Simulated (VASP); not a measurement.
# CuB16As16 (a cell with a defect) in VASP: settings compared

The runs below take CuB16As16 (a cell with a defect) through single point, with PBE, LDA.

Program: VASP 6.6.1. These are calculated values, not measurements. Logs are shortened: lines on timing, memory, paths and dates and some standing lists are left out, and cuts for length are marked.

### 1 The cell of the first run

The cell holds a defect, 33 atoms: a = 8.330 Å, b = 8.330 Å, c = 8.330 Å, α = 109.47°, β = 109.47°, γ = 109.47°.

### 2 Single point, PBE

INCAR reads:

```
SYSTEM = CuB16As16
ALGO = Normal
EDIFF = 1E-6
ENCUT = 520
GGA = PE
GGA_COMPAT = .False.
ISIF = 2
ISMEAR = -1
LASPH = .True.
LCHARG = .False.
LREAL = Auto
LWAVE = .False.
NBANDS = 92
NELECT = 138.0
NELM = 120
PREC = Accurate
SIGMA = 0.01
```

KPOINTS reads:

```
Automatic mesh
0
Gamma
  1 1 1
  0.25 0.25 0.25
```

POSCAR reads:

```
CuB16As16
1.0
   -4.8093418000      4.8093418000     -4.8093418000
    4.8093418000      4.8093418000      4.8093418000
    4.8093418000     -4.8093418000     -4.8093418000
B As Cu
16 16 1
Direct
    0.0130207221      0.0129805260      0.7624050008
    0.0000999495      0.2500481686      0.4994808903
   -0.0128820832      0.5000007599      0.2494282885
    0.0000326961      0.7500074714     -0.0005440200
    0.2500849080      0.0000135827      0.4994641929
    0.2470568414      0.2469538610      0.2494500136
    0.2471060836      0.5000151360     -0.0035706985
    0.2500570884      0.7500155274      0.7494341981
    0.5000598220     -0.0129504943      0.2494042484
    0.5000620481      0.2470311530     -0.0035846187
    0.5000523368      0.5000285479      0.7363697239
    0.5000817107      0.7530434143      0.5024486716
    0.7500792569      0.0000235713     -0.0005452279
    0.7500472501      0.2500093755      0.7494460234
    0.7530730251      0.4999983038      0.5024538616
    0.7530282585      0.7529671821      0.2494049956
    0.0004867548      0.0004329759      0.0016515746
    0.0004998234      0.2522323064      0.7499008088
   -0.0003652959      0.5000119522      0.5012156923
   -0.0003711477      0.7517829793      0.2494692702
    0.2522768995      0.0004532425      0.7498951041
    0.2482727145      0.2482179678      0.4972144170
    0.2305858663      0.4999962479      0.2494932793
    0.2482785051      0.7477784245     -0.0023342778
    0.5000673869     -0.0004074289      0.5012084005
    0.5000279581      0.2305247376      0.2494962641
    0.5000345956      0.4999504359     -0.0202740444
    0.5000663788      0.7518314797      0.7489815283
    0.7518522431     -0.0004343771      0.2494527981
    0.7478440491      0.2482431211     -0.0023172652
    0.7518508561      0.5000143489      0.7490046011
    0.7695605135      0.7695088559      0.5190021344
    0.5001188418      0.5000474669      0.2491126229
```

Potentials or basis: VASP PAW PBE potentials, release 64 (B, As, Cu).

Command:

```console
$ cat potpaw_PBE.64/B/POTCAR potpaw_PBE.64/As/POTCAR potpaw_PBE.64/Cu/POTCAR > POTCAR
$ mpirun -np 1 vasp_std > vasp.out
```

OUTCAR:

```text
SYSTEM = CuB16As16
   EDIFF = 1E-6
   ENCUT = 520
   GGA = PE
   ISIF = 2
   ISMEAR = -1
   LASPH = .True.
   LREAL = Auto
   NELECT = 138.0
   NELM = 120
   PREC = Accurate

 ion  position               nearest neighbor table
   1  0.013  0.013  0.762-  32 2.03  18 2.06  21 2.06  17 2.06
   2  0.000  0.250  0.499-  22 2.08  19 2.08  18 2.08  29 2.08
   3  0.987  0.500  0.249-  23 2.03  30 2.06  20 2.06  19 2.06
   4  0.000  0.750  0.999-  17 2.08  31 2.08  20 2.08  24 2.08
   5  0.250  0.000  0.499-  25 2.08  21 2.08  22 2.08  20 2.08
   6  0.247  0.247  0.249-  22 2.06  17 2.06  26 2.16  23 2.16  33 2.44
   7  0.247  0.500  0.996-  24 2.06  18 2.06  27 2.16  23 2.16  33 2.43
   8  0.250  0.750  0.749-  21 2.08  19 2.08  28 2.08  24 2.08
   9  0.500  0.987  0.249-  26 2.03  24 2.06  29 2.06  25 2.07
  10  0.500  0.247  0.996-  30 2.06  21 2.06  27 2.16  26 2.16  33 2.43
  11  0.500  0.500  0.736-  27 2.03  22 2.06  31 2.06  28 2.06
  12  0.500  0.753  0.502-  28 2.06  25 2.06  32 2.16  23 2.16  33 2.44
  13  0.750  0.000  0.999-  17 2.08  30 2.08  29 2.08  28 2.08
  14  0.750  0.250  0.749-  25 2.08  31 2.08  30 2.08  18 2.08
  15  0.753  0.500  0.502-  31 2.06  19 2.06  26 2.16  32 2.16  33 2.44
  16  0.753  0.753  0.249-  20 2.06  29 2.06  27 2.16  32 2.16  33 2.43
  17  0.000  0.000  0.002-   6 2.06   1 2.06  13 2.08   4 2.08
  18  0.000  0.252  0.750-   7 2.06   1 2.06   2 2.08  14 2.08
  19  1.000  0.500  0.501-  15 2.06   3 2.06   2 2.08   8 2.08
  20  1.000  0.752  0.249-  16 2.06   3 2.06   4 2.08   5 2.08
  21  0.252  0.000  0.750-  10 2.06   1 2.06   8 2.08   5 2.08
  22  0.248  0.248  0.497-   6 2.06  11 2.06   2 2.08   5 2.08
  23  0.231  0.500  0.249-   3 2.03  12 2.16   6 2.16   7 2.16  33 2.25
  24  0.248  0.748  0.998-   7 2.06   9 2.06   8 2.08   4 2.08
  25  0.500  1.000  0.501-  12 2.06   9 2.07   5 2.08  14 2.08
  26  0.500  0.231  0.249-   9 2.03   6 2.16  15 2.16  10 2.16  33 2.25
  27  0.500  0.500  0.980-  11 2.03  10 2.16   7 2.16  16 2.16  33 2.24
  28  0.500  0.752  0.749-  12 2.06  11 2.06   8 2.08  13 2.08
  29  0.752  1.000  0.249-  16 2.06   9 2.06  13 2.08   2 2.08
  30  0.748  0.248  0.998-  10 2.06   3 2.06  13 2.08  14 2.08
  31  0.752  0.500  0.749-  15 2.06  11 2.06   4 2.08  14 2.08
  32  0.770  0.770  0.519-   1 2.03  12 2.16  15 2.16  16 2.16  33 2.25
  33  0.500  0.500  0.249-  27 2.24  32 2.25  26 2.25  23 2.25  16 2.43  10 2.43   7 2.43  15 2.44
                            12 2.44   6 2.44

  LATTYP: Found a body centered cubic cell.
 ALAT       =     9.6186836000

  Lattice vectors:

 A1 = (  -4.8093418000,   4.8093418000,  -4.8093418000)
 A2 = (   4.8093418000,   4.8093418000,   4.8093418000)
 A3 = (   4.8093418000,  -4.8093418000,  -4.8093418000)

Analysis of symmetry for initial positions (statically):
[... 172 lines left out ...]
   TEBEG  =    0.0;   TEEND  =   0.0 temperature during run
   PSTRESS=    0.0 pullay stress
   NELECT =     138.0000    total number of electrons
   NUPDOWN=      -1.0000    fix difference up-down
   EMIN   =  10.00;   EMAX   =-10.00  energy-range for DOS
   EFERMI =   0.00;   METHOD = LEGACY
   ISMEAR =    -1;   SIGMA  =   0.01  broadening in eV -4-tet -1-fermi 0-gaus
   EFERMI_NEDOS =   21; number of points for ismear=-14 and -15
   IALGO  =     38    algorithm
   IMIX   =      4    mixing-type and parameters
     AMIX     =   0.40;   BMIX     =  1.00
     AMIX_MAG =   1.60;   BMIX_MAG =  1.00
  volume/ion in A,a.u.               =      13.48        90.99
  Fermi-wavevector in a.u.,A,eV,Ry     =   1.108142  2.094085 16.707675  1.227979
  Thomas-Fermi vector in A             =   2.244666
   LORBIT       =      0    0 simple, 1 ext, 2 COOP (PROOUT), +10 PAW based schemes
   GGA     = PE    functional components
   LHFCALC =     F    Hartree Fock is set to
   AEXX    =    0.0000 exact exchange contribution
   IVDW    =     0    specifies the selected vdW correction
   LEPSILON=     F    determine dielectric tensor
   LRPA    =     F    only Hartree local field effects (RPA)
 non-spin polarized calculation
  energy-cutoff  :      520.00
  volume of cell :      444.96
 maximum number of plane-waves:     11992
 NGX is ok and might be reduce to    64
   NGX = 31   NGY = 31   NGZ = 31

 number of electron     137.9999983 magnetization

 Free energy of the ion-electron system (eV)
  ---------------------------------------------------
  ext. energy  EPLUGINS =         0.00000000
  ---------------------------------------------------
  free energy    TOTEN  =      -186.29739422 eV

  energy without entropy =     -186.29739422  energy(sigma->0) =     -186.29739422

 E-fermi :   5.6264     XC(G=0): -10.6245

 val. band max:        5.3770694434   @ k =   0.2500   0.2500   0.2500
 cond. band min:       7.9237208281   @ k =   0.2500   0.2500   0.2500
 fundamental gap:      2.5466513848
 Fermi energy:         5.6263567511

 k-point     1 :       0.2500    0.2500    0.2500
  band No.  band energies     occupation
      1      -8.2845      2.00000
      2      -8.0871      2.00000
      3      -8.0861      2.00000
      4      -8.0859      2.00000
      5      -6.1383      2.00000
      6      -6.1362      2.00000
[... 73 lines left out ...]
     80       8.6257      0.00000
     81       8.6265      0.00000
 [bands above 81 left out]

------------------------ aborting loop because EDIFF is reached ----------------------------------------

  FORCE on cell =-STRESS in cart. coord.  units (eV):
  Direction    XX          YY          ZZ          XY          YZ          ZX
  --------------------------------------------------------------------------------------
  -------------------------------------------------------------------------------------
  Total        2.0237416      2.0239187      2.0268421     -0.0156822      0.0186899     -0.0219040
  in kB        7.2869993      7.2876369      7.2981633     -0.0564678      0.0672977     -0.0788708
  external PRESSURE =       7.2909332 kB  Pullay stress =       0.0000000 kB

 VOLUME and BASIS-vectors are now :
 -----------------------------------------------------------------------------
  energy-cutoff  :      520.00
  volume of cell :      444.96
      direct lattice vectors                 reciprocal lattice vectors
    -4.809341800  4.809341800 -4.809341800     0.000000000  0.103964330 -0.103964330
     4.809341800  4.809341800  4.809341800     0.103964330  0.103964330  0.000000000
     4.809341800 -4.809341800 -4.809341800     0.103964330  0.000000000 -0.103964330

 POSITION                                       TOTAL-FORCE (eV/Angst)
 -----------------------------------------------------------------------------------
      3.66647     -3.54162     -3.66686         0.001843      0.000921     -0.003024
      3.60426     -1.19913     -1.20009        -0.002506     -0.003032      0.002110
     -1.14313      5.95248     -3.54230         0.003938     -0.002654      0.000579
      8.41361     -1.19953     -1.19984        -0.002683      0.002200     -0.001965
      1.19942     -1.19928     -3.60477         0.000377     -0.000307      0.002106
      1.19920      1.17618     -1.20019         0.002672      0.014060      0.003378
[... 25 lines left out ...]
      2.49581      4.90585     -2.49631         0.011582      0.011041     -0.012786
      1.19772      3.61207     -1.19841         0.005956     -0.005026     -0.004181
 -----------------------------------------------------------------------------------
    total drift:                               -0.025792      0.022447      0.019241

  FREE ENERGIE OF THE ION-ELECTRON SYSTEM (eV)
  ---------------------------------------------------
  free  energy   TOTEN  =      -186.2973942171 eV

  energy  without entropy=     -186.2973942171  energy(sigma->0) =     -186.29739422
```

OSZICAR:

```text
N       E                     dE             d eps       ncg     rms          rms(c)
DAV:   1     0.800051449606E+03    0.80005E+03   -0.56066E+04   184   0.136E+03
DAV:   2    -0.726211152783E+02   -0.87267E+03   -0.81905E+03   196   0.288E+02
DAV:   3    -0.192399920641E+03   -0.11978E+03   -0.11506E+03   248   0.102E+02
DAV:   4    -0.197652676450E+03   -0.52528E+01   -0.52129E+01   256   0.236E+01
DAV:   5    -0.197828752131E+03   -0.17608E+00   -0.17582E+00   240   0.311E+00    0.235E+01
DAV:   6    -0.190983045684E+03    0.68457E+01   -0.76257E+01   288   0.103E+02    0.161E+01
DAV:   7    -0.185946110401E+03    0.50369E+01   -0.36452E+01   288   0.693E+01    0.707E+00
DAV:   8    -0.186580466427E+03   -0.63436E+00   -0.10009E+01   288   0.200E+01    0.475E+00
DAV:   9    -0.186465746901E+03    0.11472E+00   -0.40759E+00   240   0.354E+01    0.286E+00
DAV:  10    -0.186282531495E+03    0.18322E+00   -0.97021E-01   256   0.189E+01    0.382E-01
DAV:  11    -0.186296226183E+03   -0.13695E-01   -0.15496E-01   280   0.148E+00    0.187E-01
DAV:  12    -0.186296851438E+03   -0.62525E-03   -0.63196E-03   296   0.110E+00    0.119E-01
DAV:  13    -0.186297376359E+03   -0.52492E-03   -0.23247E-03   288   0.650E-01    0.407E-02
DAV:  14    -0.186297404225E+03   -0.27866E-04   -0.34845E-04   280   0.847E-02    0.372E-02
DAV:  15    -0.186297393587E+03    0.10637E-04   -0.77359E-05   296   0.975E-02    0.990E-03
DAV:  16    -0.186297393275E+03    0.31203E-06   -0.14489E-05   272   0.216E-02    0.483E-03
DAV:  17    -0.186297394217E+03   -0.94185E-06   -0.22568E-06   152   0.274E-02
   1 F= -.18629739E+03 E0= -.18629739E+03  d E =-.153987E-10
```

Run time: 2.8 min. Hardware: 1 thread of Intel Xeon (Emerald Rapids), shared host; peak memory 0.56 GiB.

Results:

```yaml
Free_energy: -186.2974 eV
Largest_force: 0.025 eV/Å
```

Forces on the atoms (eV/Å):
```
B    0.002  0.001 -0.003
B   -0.003 -0.003  0.002
B    0.004 -0.003  0.001
B   -0.003  0.002 -0.002
B    0.000  0.000  0.002
B    0.003  0.014  0.003
B    0.001 -0.004 -0.012
B    0.000  0.000 -0.001
B    0.001 -0.003 -0.004
B    0.014 -0.003 -0.001
B   -0.001  0.001 -0.001
B   -0.012 -0.001  0.000
B    0.000 -0.001  0.001
B    0.000  0.001  0.000
B    0.001  0.000  0.013
B    0.001 -0.012 -0.001
As  -0.005 -0.002  0.006
As   0.000  0.001  0.005
As  -0.006  0.006 -0.001
As  -0.001  0.004  0.000
As  -0.005  0.000  0.001
As   0.000 -0.006 -0.002
As   0.012 -0.012  0.009
As   0.001  0.002  0.006
As   0.001  0.005  0.007
As  -0.014 -0.011 -0.015
As  -0.012  0.017  0.014
As   0.006 -0.003 -0.004
As   0.001  0.004  0.001
As  -0.005  0.001 -0.001
As   0.001 -0.002 -0.005
As   0.012  0.011 -0.013
Cu   0.006 -0.005 -0.004
```

Levels at points of the mesh, in eV from the Fermi level:
| k point | band 67 | band 68 | band 69 | band 70 | band 71 | band 72 |
| --- | --- | --- | --- | --- | --- | --- |
| (0.25, 0.25, 0.25) | -0.45 | -0.25 | -0.25 | 2.30 | 2.83 | 2.83 |

Caveat: the k points lie up to 0.92 Å⁻¹ apart, too coarse for converged energies, forces and pressures; the cell carries a net charge on a neutralising background, which shifts energy and pressure; the cell is charged against a uniform background, so pressure and absolute levels hang on convention.

[end of part 1 of 2]
